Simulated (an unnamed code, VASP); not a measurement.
## Two plane-wave programs on MgS

Contents of INCAR:

```
ALGO = Normal
EDIFF = 1E-7
EDIFFG = -0.002
ENCUT = 520
GGA = CA
GGA_COMPAT = F
IBRION = 2
ISIF = 2
ISMEAR = 0
LASPH = T
LCHARG = F
LREAL = F
LWAVE = F
NELM = 120
NELMIN = 4
NSW = 60
PREC = Accurate
SIGMA = 0.02
```

The input KPOINTS:

```
k-points
0
Gamma
  6 6 6
```

POSCAR

```
MgS
1.0
    0.0000000000      2.5908405861      2.5520588104
    2.5908405861      0.0000000000      2.5520588104
    2.5908405861      2.5908405861      0.0000000000
Mg S
1 1
Direct
    0.0000000000      0.0000000000      0.0000000000
    0.5000000000      0.5000000000      0.5000000000
```

Input for the unnamed code:

```yaml
crystal:
  lattice:
    - [0.0, 2.5908405866, 2.5520588036]
    - [2.5908405866, 0.0, 2.5520588036]
    - [2.5908405866, 2.5908405866, 0.0]
  atoms:
    - { symbol: Mg, position: [0.0, 0.0, 0.0] }
    - { symbol: S, position: [0.5, 0.5, 0.5] }
basis:
  ecutwfc: 420
kpoints:
  mp_grid: { grid: [6, 6, 6] }
hamiltonian:
  xc: lda
  pseudopotentials: { kind: paw, paw: { folder: soft_1 } }
scf:
  occupations: { method: gaussian, width: 0.02 }
output:
  forces: true
  stress: true
  eigenvalues: true
relax:
  adjacent_minimum: "off"
  f_tol: 0.002
  max_steps: 40
```

Change from the starting cell: strained cell.

Alike in both runs: task relaxation of the atoms; functional LDA; k mesh 6 × 6 × 6; occupations gaussian, width 0.02 eV; no spin polarisation.

|  | VASP | unnamed code |
| --- | --- | --- |
| version | VASP 6.6.1 | unnamed code |
| potentials or method | VASP PAW LDA potentials, release 64 (Mg, S), cutoff 520 eV | scalar-relativistic, plane waves, PAW |
| valence electrons in the cell | 8 | 16 |

|  | VASP | unnamed code | unnamed code less VASP |
| --- | --- | --- | --- |
| gap on the k mesh at the Fermi level, each at its own relaxed structure (eV) | 2.54 | 2.54 | +0.002 |

LDA's correlation is that of Perdew and Zunger in VASP and of Perdew and Wang (1992) in the unnamed code. VASP's potentials hold 8 valence electrons a cell and the unnamed code's 16, so a difference there can come from the potentials and not from the codes. The unnamed code's warnings: stress scf threshold loose.

Noted on VASP's run: the relaxation stopped at its first step, so nothing moved.

Time and hardware:

- unnamed code: 0.62 s of wall time on 4 threads of an Intel Xeon Platinum 8259CL (Skylake/Cascade Lake), started by `dft run input.yaml --threads 4 --pin off --max-ram 10240MiB --backend cpu --events-out ev --progress --plain --runs-dir out`.

Each time is that of a single run on a shared host, so it is rough. The unnamed code's time covers its whole relaxation. The unnamed code was a development build.
